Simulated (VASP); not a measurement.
# CsMg (P1) in VASP: single point with PBE

Aim: the single point of CsMg with PBE.

All numbers are computed with VASP 6.6.1; they aren't measurements. Logs are shortened: lines on timing, memory, paths and dates and some standing lists are left out, and cuts for length are marked.

## 1. The cell of the first run

The typed cell holds 2 atoms: a = 6.406 Å, b = 6.440 Å, c = 6.335 Å, α = 60.94°, β = 59.32°, γ = 62.31°.

## 2. Single point, PBE

The input, INCAR:

```
PREC = Accurate
ENCUT = 600
EDIFF = 1E-6
ISMEAR = -1
SIGMA = 0.15
LREAL = False
LASPH = True
NELM = 120
ALGO = Normal
ISIF = 2
LWAVE = False
LCHARG = False
GGA = PE
NBANDS = 12
GGA_COMPAT = False
```

The input, KPOINTS:

```
Automatic mesh
0
Gamma
  2 2 2
  0.5 0.5 0.5
```

The input, POSCAR:

```
CsMg
1.0
   -4.6121990000     -0.0623520000      4.4447010000
    0.1352730000      4.5881650000      4.5176220000
   -4.5280310000      4.4310770000      0.0218160000
Cs Mg
1 1
Direct
    0.7050620000      0.5944260000      0.0082230000
    0.9331140000      0.8546890000      0.1596180000
```

Potentials or basis: VASP PAW PBE potentials, release 64 (Cs_sv, Mg).

Run with:

```bash
> cat potpaw_PBE.64/Cs_sv/POTCAR potpaw_PBE.64/Mg/POTCAR > POTCAR
> mpirun -np 1 vasp_std > vasp.out
```

OUTCAR:

```text
PREC = Accurate
   ENCUT = 600
   EDIFF = 1E-6
   ISMEAR = -1
   LREAL = False
   LASPH = True
   NELM = 120
   ISIF = 2
   GGA = PE

 ion  position               nearest neighbor table
   1  0.705  0.594  0.008-   2 3.34
   2  0.933  0.855  0.160-   1 3.34

  LATTYP: Found a triclinic cell.
 ALAT       =     6.3354545263
 B/A-ratio  =     0.9952790545
 C/A-ratio  =     1.0165612758
 COS(alpha) =     0.0159333974
 COS(beta)  =     0.4856673372
 COS(gamma) =     0.4864544962

  Lattice vectors:

 A1 = (   4.5280310000,  -4.4310770000,  -0.0218160000)
 A2 = (  -0.0841680000,  -4.4934290000,   4.4228850000)
 A3 = (  -0.1352730000,  -4.5881650000,  -4.5176220000)

Analysis of symmetry for initial positions (statically):
=====================================================================
 Subroutine PRICEL returns:
 Original cell was already a primitive cell.

 Routine SETGRP: Setting up the symmetry group for a
 triclinic supercell.

 Subroutine GETGRP returns: Found  1 space group operations
 (whereof  1 operations were pure point group operations)
 out of a pool of  2 trial point group operations.

The static configuration has the point symmetry C_1 .

Analysis of symmetry for dynamics (positions and initial velocities):
=====================================================================
 Subroutine PRICEL returns:
 Original cell was already a primitive cell.

 Routine SETGRP: Setting up the symmetry group for a
 triclinic supercell.

 Subroutine GETGRP returns: Found  1 space group operations
 (whereof  1 operations were pure point group operations)
 out of a pool of  2 trial point group operations.

The dynamic configuration has the point symmetry C_1 .

 Subroutine INISYM returns: Found  1 space group operations
 (whereof  1 operations are pure point group operations),
 and found     1 'primitive' translations

----------------------------------------------------------------------------------------

                                     Primitive cell

  volume of cell :     188.1451

  direct lattice vectors                    reciprocal lattice vectors
    -4.612199000 -0.062352000  4.444701000    -0.105864236 -0.108739932  0.113607850
     0.135273000  4.588165000  4.517622000     0.104686087  0.106434480  0.110124274
    -4.528031000  4.431077000  0.021816000    -0.109887029  0.113940898 -0.112429701

  length of vectors
     6.405593990  6.440377736  6.335454526     0.189574135  0.185512348  0.194160050

  position of ions in fractional coordinates (direct lattice)
     0.705062000  0.594426000  0.008223000
     0.933114000  0.854689000  0.159618000

  ion indices of the primitive-cell ions
   primitive index   ion index
                 1           1
                 2           2

----------------------------------------------------------------------------------------

 KPOINTS: Automatic mesh

Automatic generation of k-mesh.
 Grid dimensions read from file:
 generate k-points for:    2    2    2

 Generating k-lattice:

  Cartesian coordinates                     Fractional coordinates (reciprocal lattice)
    -0.052932118 -0.054369966  0.056803925     0.500000000  0.000000000 -0.000000000
     0.052343044  0.053217240  0.055062137     0.000000000  0.500000000  0.000000000
    -0.054943515  0.056970449 -0.056214850     0.000000000  0.000000000  0.500000000

  Length of vectors
     0.094787068  0.092756174  0.097080025

  Shift w.r.t. Gamma in fractional coordinates (k-lattice)
     0.500000000  0.500000000  0.500000000

 Subroutine IBZKPT returns following result:
 ===========================================

 Found      4 irreducible k-points:

 Following reciprocal coordinates:
            Coordinates               Weight
  0.250000  0.250000  0.250000      2.000000
 -0.250000  0.250000  0.250000      2.000000
  0.250000 -0.250000  0.250000      2.000000
 -0.250000 -0.250000  0.250000      2.000000
   k-points           NKPTS =      4   k-points in BZ     NKDIM =      4   number of bands    NBANDS=     12
   number of dos      NEDOS =    301   number of ions     NIONS =      2
   total plane-waves  NPLWV = 157464
   dimension x,y,z NGX =    54 NGY =   54 NGZ =   54
   dimension x,y,z NGXF=   108 NGYF=  108 NGZF=  108
   ions per type =               1   1
   NGX,Y,Z   is equivalent  to a cutoff of  14.01, 13.94, 14.17 a.u.
   NGXF,Y,Z  is equivalent  to a cutoff of  28.03, 27.88, 28.34 a.u.
 SYSTEM =  unknown system
   PREC   = accura    normal or accurate (medium, high low for compatibility)
   ISTART =      0    job   : 0-new  1-cont  2-samecut
   ICHARG =      2    charge: 1-file 2-atom 10-const
   ISPIN  =      1    spin polarized calculation?
   LNONCOLLINEAR =      F non collinear calculations
   LSORBIT =      F    spin-orbit coupling
   LASPH  =      T    aspherical Exc in radial PAW
   ENCUT  =  600.0 eV  44.10 Ry    6.64 a.u.  12.79 12.86 12.65*2*pi/ulx,y,z
   NELM   =    120;   NELMIN=  2; NELMDL= -5     # of ELM steps
   EDIFF  = 0.1E-05   stopping-criterion for ELM
   LREAL  =      F    real-space projection
   EDIFFG = 0.1E-04   stopping-criterion for IOM
   NSW    =      0    number of steps for IOM
   IBRION =     -1    ionic relax: 0-MD 1-quasi-New 2-CG
   NFREE  =      0    steps in history (QN), initial steepest desc. (CG)
   ISIF   =      2    stress and relaxation
   ISYM   =      2    0-nonsym 1-usesym 2-fastsym
   POTIM  = 0.5000    time-step for ionic-motion
   TEBEG  =    0.0;   TEEND  =   0.0 temperature during run
   PSTRESS=    0.0 pullay stress
   NELECT =      11.0000    total number of electrons
   NUPDOWN=      -1.0000    fix difference up-down
   EMIN   =  10.00;   EMAX   =-10.00  energy-range for DOS
   EFERMI =   0.00;   METHOD = LEGACY
   ISMEAR =    -1;   SIGMA  =   0.15  broadening in eV -4-tet -1-fermi 0-gaus
   EFERMI_NEDOS =   21; number of points for ismear=-14 and -15
   IALGO  =     38    algorithm
   IMIX   =      4    mixing-type and parameters
     AMIX     =   0.40;   BMIX     =  1.00
     AMIX_MAG =   1.60;   BMIX_MAG =  1.00
  volume/ion in A,a.u.               =      94.07       634.83
  Fermi-wavevector in a.u.,A,eV,Ry     =   0.635392  1.200716  5.492977  0.403722
  Thomas-Fermi vector in A             =   1.699709
   LORBIT       =      0    0 simple, 1 ext, 2 COOP (PROOUT), +10 PAW based schemes
   GGA     = PE    functional components
   LHFCALC =     F    Hartree Fock is set to
   AEXX    =    0.0000 exact exchange contribution
   IVDW    =     0    specifies the selected vdW correction
   LEPSILON=     F    determine dielectric tensor
   LRPA    =     F    only Hartree local field effects (RPA)
 non-spin polarized calculation
  energy-cutoff  :      600.00
  volume of cell :      188.15
 maximum number of plane-waves:      6286
 NGX is ok and might be reduce to    54
   NGX = 25   NGY = 25   NGZ = 25

 number of electron      11.0000000 magnetization

 Free energy of the ion-electron system (eV)
  ---------------------------------------------------
  ext. energy  EPLUGINS =         0.00000000
  ---------------------------------------------------
  free energy    TOTEN  =        -1.07233939 eV

  energy without entropy =       -0.88155212  energy(sigma->0) =       -0.97694576

 E-fermi :  -0.2027     XC(G=0):  -5.1688

 val. band max:       -0.2384410754   @ k =  -0.2500  -0.2500   0.2500
 cond. band min:       0.0789563473   @ k =   0.2500   0.2500   0.2500
 fundamental gap:      0.3173974227
 Fermi energy:        -0.2026934331

 k-point     1 :       0.2500    0.2500    0.2500
  band No.  band energies     occupation
      1     -23.8499      2.00000
      2     -10.7585      2.00000
      3     -10.6565      2.00000
      4     -10.6427      2.00000
      5      -2.8324      2.00000
      6       0.0790      0.26531
      7       0.8432      0.00187
      8       1.0150      0.00060
      9       2.1696      0.00000
     10       2.3235      0.00000
     11       2.5804      0.00000
     12       3.2952      0.00000

 k-point     2 :      -0.2500    0.2500    0.2500
  band No.  band energies     occupation
      1     -23.8495      2.00000
      2     -10.7559      2.00000
      3     -10.6725      2.00000
      4     -10.6512      2.00000
      5      -2.4746      2.00000
      6      -0.2788      1.24839
      7       0.5562      0.01262
      8       0.8640      0.00163
      9       1.5738      0.00001
     10       2.5178      0.00000
     11       3.2248      0.00000
     12       3.6249      0.00000

 k-point     3 :       0.2500   -0.2500    0.2500
  band No.  band energies     occupation
      1     -23.8496      2.00000
      2     -10.7566      2.00000
      3     -10.6728      2.00000
      4     -10.6476      2.00000
      5      -2.4978      2.00000
      6      -0.3008      1.31598
      7       0.6116      0.00874
      8       0.9519      0.00091
      9       1.5125      0.00002
     10       2.5340      0.00000
     11       3.1836      0.00000
     12       3.6226      0.00000

 k-point     4 :      -0.2500   -0.2500    0.2500
  band No.  band energies     occupation
      1     -23.8495      2.00000
      2     -10.7563      2.00000
      3     -10.6627      2.00000
      4     -10.6619      2.00000
      5      -2.4696      2.00000
      6      -0.2384      1.11860
      7       0.4891      0.01967
      8       0.6776      0.00564
      9       1.7550      0.00000
     10       2.7597      0.00000
     11       3.1272      0.00000
     12       3.6385      0.00000

------------------------ aborting loop because EDIFF is reached ----------------------------------------

  FORCE on cell =-STRESS in cart. coord.  units (eV):
  Direction    XX          YY          ZZ          XY          YZ          ZX
  --------------------------------------------------------------------------------------
  -------------------------------------------------------------------------------------
  Total        0.1573580      0.2847872      0.5027344     -0.6044994      1.0987090     -0.9254641
  in kB        1.3400056      2.4251474      4.2811089     -5.1477042      9.3562196     -7.8809270
  external PRESSURE =       2.6820873 kB  Pullay stress =       0.0000000 kB

 VOLUME and BASIS-vectors are now :
 -----------------------------------------------------------------------------
  energy-cutoff  :      600.00
  volume of cell :      188.15
      direct lattice vectors                 reciprocal lattice vectors
    -4.612199000 -0.062352000  4.444701000    -0.105864236 -0.108739932  0.113607850
     0.135273000  4.588165000  4.517622000     0.104686087  0.106434480  0.110124274
    -4.528031000  4.431077000  0.021816000    -0.109887029  0.113940898 -0.112429701

 POSITION                                       TOTAL-FORCE (eV/Angst)
 -----------------------------------------------------------------------------------
     -3.20871      2.71980      5.81936         0.327264     -0.318334     -0.351185
     -4.91085      4.57055      8.01206        -0.327264      0.318334      0.351185
 -----------------------------------------------------------------------------------
    total drift:                               -0.000230     -0.000068      0.000053

  FREE ENERGIE OF THE ION-ELECTRON SYSTEM (eV)
  ---------------------------------------------------
  free  energy   TOTEN  =        -1.0723393876 eV

  energy  without entropy=       -0.8815521226  energy(sigma->0) =       -0.97694576
```

It took 38 s on 1 thread of Intel Xeon 8259CL, shared host; peak memory 0.36 GiB.

What came out:

```
Free energy            : -1.0723 eV
Pressure               : 0.3 GPa
Largest force          : 0.576 eV/Å
Band gap on the k mesh : zero (an odd number of electrons rules out a gap without spin polarisation)
```

Forces on the atoms (eV/Å):
```
Cs   0.327 -0.318 -0.351
Mg  -0.327  0.318  0.351
```

Stress tensor (GPa, compression positive):
```
 0.13 -0.51 -0.79
-0.51  0.24  0.94
-0.79  0.94  0.43
```

Caveat: the k points lie up to 0.61 Å⁻¹ apart, too coarse for converged energies and pressures of a metal; spin-orbit coupling is left out, which moves the levels of the heavy elements.
